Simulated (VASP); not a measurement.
Na2I: single point with PBE

Na2I:

```
Na I
1.0
    -2.00725    2.00725    6.91905
     2.00725   -2.00725    6.91905
     2.00725    2.00725   -6.91905
Na I
2 1
Direct
  0.63956 0.63956 0.00000
  0.36044 0.36044 0.00000
  0.00000 0.00000 0.00000
```

* Program: VASP 6.6.1
* Task: single point
* Functional: PBE
* Potentials or basis: VASP PAW PBE potentials, release 64 (Na_pv, I)
* Cutoff: 500 eV
* k mesh: 6 × 6 × 6
* Occupations: gaussian, width 0.1 eV
* Spin: no spin polarisation
* Dipole correction: no
* Further INCAR settings: ALGO = Normal; EDIFF = 1e-06; NBANDS = 18

```yaml
Pressure: 0.1 GPa
Largest_force: 0.005 eV/Å
Band_gap_on_the_k_mesh: zero (an odd number of electrons rules out a gap without spin polarisation)
```

Forces in eV/Å, atoms in the order of the input:
```
Na   0.000  0.000 -0.005
Na   0.000  0.000  0.005
I    0.000  0.000  0.000
```

Stress tensor (GPa, compression positive):
```
0.06 0.00 0.00
0.00 0.06 0.00
0.00 0.00 0.16
```

Levels at points of the mesh, in eV from the Fermi level:
| k point | band 8 | band 9 | band 10 | band 11 | band 12 | band 13 | band 14 | band 15 |
| --- | --- | --- | --- | --- | --- | --- | --- | --- |
| (0.00, 0.00, 0.00) | -4.38 | -2.61 | -2.61 | -1.80 | 2.17 | 3.84 | 4.05 | 6.07 |
| (0.50, 0.00, 0.00) | -5.14 | -3.83 | -2.27 | 0.20 | 1.17 | 2.43 | 4.44 | 4.99 |
| (0.50, 0.50, 0.00) | -4.54 | -4.53 | -3.34 | 1.17 | 1.83 | 2.80 | 3.22 | 3.24 |
| (0.50, 0.50, 0.50) | -4.65 | -2.61 | -2.61 | -0.50 | 0.84 | 3.26 | 3.88 | 6.90 |

Wall time 73 s on 1 thread of Intel Xeon 8481C (shared host), peak memory 0.42 GiB.

Caveat: spin-orbit coupling is left out, which moves the levels of the heavy elements.
